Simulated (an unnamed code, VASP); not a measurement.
## SiC in VASP and in the unnamed code

POSCAR

```
SiC
1.0
    3.0755120100      0.0000000000      0.0000000000
   -1.5377560000      2.6634715300      0.0000000000
    0.0000000000      0.0000000000      5.0486207000
Si C
2 2
Direct
    0.3333333300      0.6666666700      0.0046022700
    0.6666666700      0.3333333300      0.5046022700
    0.3333333300      0.6666666700      0.3803977300
    0.6666666700      0.3333333300      0.8803977300
```

The input INCAR.step1:

```
PREC = Accurate
ENCUT = 520
EDIFF = 1E-5
ISMEAR = -1
SIGMA = 0.02
LREAL = F
LASPH = T
NELM = 100
ALGO = Normal
ISIF = 2
LWAVE = T
LCHARG = F
NBANDS = 16
GGA = PE
```

File INCAR.step2:

```
PREC = Accurate
ENCUT = 520
EDIFF = 1E-7
ISMEAR = -1
SIGMA = 0.02
LREAL = F
LASPH = T
NELM = 100
ALGO = Normal
ISIF = 2
LWAVE = F
LCHARG = F
GGA = PE
LHFCALC = T
AEXX = 0.25
PRECFOCK = Normal
NBANDS = 16
ISTART = 1
```

Contents of KPOINTS:

```
Automatic mesh
0
Gamma
  6 6 4
```

Input for the unnamed code:

```yaml
crystal:
  lattice:
    - [3.07551201, 0.0, 0.0]
    - [-1.537756, 2.66347153, 0.0]
    - [0.0, 0.0, 5.0486207]
  atoms:
    - { symbol: Si, position: [0.33333333, 0.66666667, 0.00460227] }
    - { symbol: Si, position: [0.66666667, 0.33333333, 0.50460227] }
    - { symbol: C, position: [0.33333333, 0.66666667, 0.38039773] }
    - { symbol: C, position: [0.66666667, 0.33333333, 0.88039773] }
  symmetry: { tolerance: 0.0003 }
hamiltonian:
  xc: pbe0
  pseudopotentials: { kind: paw, paw: { folder: soft_1 } }
basis:
  ecutwfc: 420
magnetization:
  spin_polarized: false
scf:
  occupations: { method: fermi_dirac, width: 0.02 }
kpoints:
  mp_grid: { grid: [6, 6, 4], shift: [0, 0, 0] }
output:
  forces: true
  stress: true
  eigenvalues: true
  bader: true
  populations: true
  elf: true
  write_potential: true
  write_density: true
  volumetric_format: npy
  dos:
    e_range: [-12, 8]
    de: 0.05
    projected: { site_lists: { C: [C], Si: [Si] } }
```

Alike in both runs: task single point; functional PBE0; k mesh 6 × 6 × 4; occupations fermi-dirac, width 0.02 eV; no spin polarisation.

```csv
,VASP,unnamed code
version,VASP 6.6.1,unnamed code
potentials or method,"VASP PAW PBE potentials, release 64 (Si, C)",PAW plane waves
plane-wave cutoff (eV),520,420
valence electrons in the cell,16,16
```

The unnamed code gave:

- gap on the k mesh at the Fermi level (eV): 3.88
- pressure (GPa): -1.4
- traceless stress, the component that is largest in VASP (GPa): -0.35
- rms of the force components (eV/Å): 0.011

Q: Estimate VASP's values.

A: gap on the k mesh at the Fermi level (eV): 3.90; pressure (GPa): -1.8; traceless stress, the component that is largest in VASP (GPa): -0.32; rms of the force components (eV/Å): 0.011.

Atom by atom the forces differ by 0.000 eV/Å (rms over components). The unnamed code's warnings: stress exchange threshold loose, stress scf threshold loose.

Cost of the runs:

- unnamed code: 35 s of wall time on 2 threads of an Arm Neoverse V1, started by `dft run input.yaml --threads 2 --pin off --max-ram 5632MiB --backend cpu --events-out ev --progress --plain --runs-dir out`.

Each run was timed once on a shared host, so it is rough. A run may also have computed things that aren't shown. The unnamed code was a development build.
